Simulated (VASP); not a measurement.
Set up this calculation in VASP 6.6.1, as the native input.

| Property | Result |
| --- | --- |
| Task | single point |
| Functional | PBE |
| Potentials or basis | VASP PAW PBE potentials, release 64 (Ga_d, N, Si) |
| Cutoff | 520 eV |
| k mesh | 1 × 1 × 1, shifted |
| Occupations | gaussian, width 0.01 eV |
| Spin | no spin polarisation |
| Dipole correction | no |
| Further INCAR settings | LREAL = Auto; ALGO = Normal; EDIFF = 1e-06; NBANDS = 354; ISYM = -1 |

The structure of Ga34SiN36 (a cell with a defect) lies in POSCAR:

```
Ga34SiN36
1.0
    9.6558640382      0.0000000010      0.0000000000
   -4.8279320182      8.3622235510      0.0000000000
    0.0000000000      0.0000000000     10.4870679900
Ga N Si
34 36 1
Direct
    0.2238198712      0.1123110219      0.2504748370
    0.1145630032      0.2279158944      0.4951451712
    0.2223268728      0.1122392104      0.7491610457
    0.1121720398      0.2246883475      0.9986813462
    0.1156874016      0.5550480341      0.4954916321
    0.2264162909      0.4465655248      0.7448049965
    0.1122889268      0.5547159507      0.9985115620
    0.2236540530      0.7775346038      0.2506318867
    0.1097025058      0.8887886314      0.5003008794
    0.2224298904      0.7769752410      0.7492470150
    0.1104748073      0.8888847108      0.9995684243
    0.5550653747      0.1097729243      0.2508174038
    0.4414013780      0.2225977488      0.5025182871
    0.5565800891      0.1114957868      0.7499554813
    0.4441179375      0.2215878694      0.9994758074
    0.5519034517      0.4416131805      0.2520379966
    0.5570114906      0.4457269703      0.7489732163
    0.4417015020      0.5540431635      0.9978499540
    0.5511030403      0.7737796174      0.2532921040
    0.4413046091      0.8849213998      0.5023666891
    0.5570574475      0.7779156351      0.7492819520
    0.4443082410      0.8891990117      0.9998589882
    0.8879813638      0.1112325438      0.2524093371
    0.7781388589      0.2225325081      0.4996227603
    0.8916828297      0.1129784579      0.7486422119
    0.7780284200      0.2224786607      0.9996621606
    0.8883956227      0.4424186059      0.2516314871
    0.7763507106      0.5567056387      0.5017105481
    0.8916466825      0.4451910346      0.7486216528
    0.7783214196      0.5559710363      1.0000290609
    0.8878321309      0.7767668091      0.2511526659
    0.7759434126      0.8880512740      0.5014553631
    0.8893975500      0.7781675067      0.7503100449
    0.7780003739      0.8894407367      1.0002681126
    0.2213921411      0.1105073174      0.4378156971
    0.1194063301      0.2380240124      0.1902090925
    0.2211934847      0.1114532206      0.9386412082
    0.1132323080      0.2244673000      0.6846482509
    0.1995623158      0.4338525409      0.4143000951
    0.1188919689      0.5471813459      0.1900702125
    0.2210795124      0.4440361702      0.9359241712
    0.1132927864      0.5556067267      0.6846578313
    0.2207745219      0.7782835593      0.4379195670
    0.1104975066      0.8882797777      0.1885242829
    0.2214434656      0.7771203192      0.9387748183
    0.1118622265      0.8892796360      0.6887622501
    0.5546586838      0.1103841242      0.4389982016
    0.4434951763      0.2200575129      0.1870659890
    0.5558686774      0.1113379716      0.9383865844
    0.4448732319      0.2220258492      0.6898136051
    0.5654946712      0.4316453412      0.4338283540
    0.4240091793      0.5437452960      0.1927983111
    0.5558655447      0.4440936165      0.9408401002
    0.4486740105      0.5579830907      0.7049118065
    0.5638462231      0.7981842031      0.4348147742
    0.4437673837      0.8880008998      0.1878303711
    0.5557132797      0.7784076428      0.9415531800
    0.4448768869      0.8894077367      0.6898616739
    0.8888655176      0.1107873461      0.4393041906
    0.7775401288      0.2214403131      0.1882922977
    0.8901083985      0.1119641295      0.9386686036
    0.7787184626      0.2226874443      0.6883638221
    0.8888710850      0.4454134603      0.4386200806
    0.7776868185      0.5550856937      0.1880727058
    0.8902164692      0.4451548255      0.9386073672
    0.7799800651      0.5560551723      0.6895450114
    0.8879775650      0.7777268537      0.4391139615
    0.7766023630      0.8875703946      0.1887986923
    0.8887118830      0.7780032572      0.9386896398
    0.7797964077      0.8905270230      0.6897569927
    0.2176221715      0.4418417914      0.2514459318
```

The input as run:

INCAR

```
SYSTEM = Ga34SiN36
PREC = Accurate ; ENCUT = 520
EDIFF = 1E-6 ; ISMEAR = 0
SIGMA = 0.01 ; LREAL = Auto
LASPH = .TRUE. ; NELM = 120
ALGO = Normal ; ISIF = 2
LWAVE = .FALSE. ; LCHARG = .FALSE.
GGA = PE ; NBANDS = 354
GGA_COMPAT = .FALSE. ; ISYM = -1
```

KPOINTS

```
explicit points
1
Reciprocal
  0.25000000   0.25000000   0.25000000 1
```

Potentials or basis: VASP PAW PBE potentials, release 64 (Ga_d, N, Si).

The run is started by

```bash
$ cat potpaw_PBE.64/Ga_d/POTCAR potpaw_PBE.64/N/POTCAR potpaw_PBE.64/Si/POTCAR > POTCAR
$ mpirun -np 1 vasp_std > vasp.out
```

Results of the run:

- Pressure: -0.9 GPa
- Largest force: 0.029 eV/Å

It took 33 min on 1 thread of Intel(R) Xeon(R) Platinum 8559C (Emerald Rapids), on a shared host, peak memory 0.93 GiB.
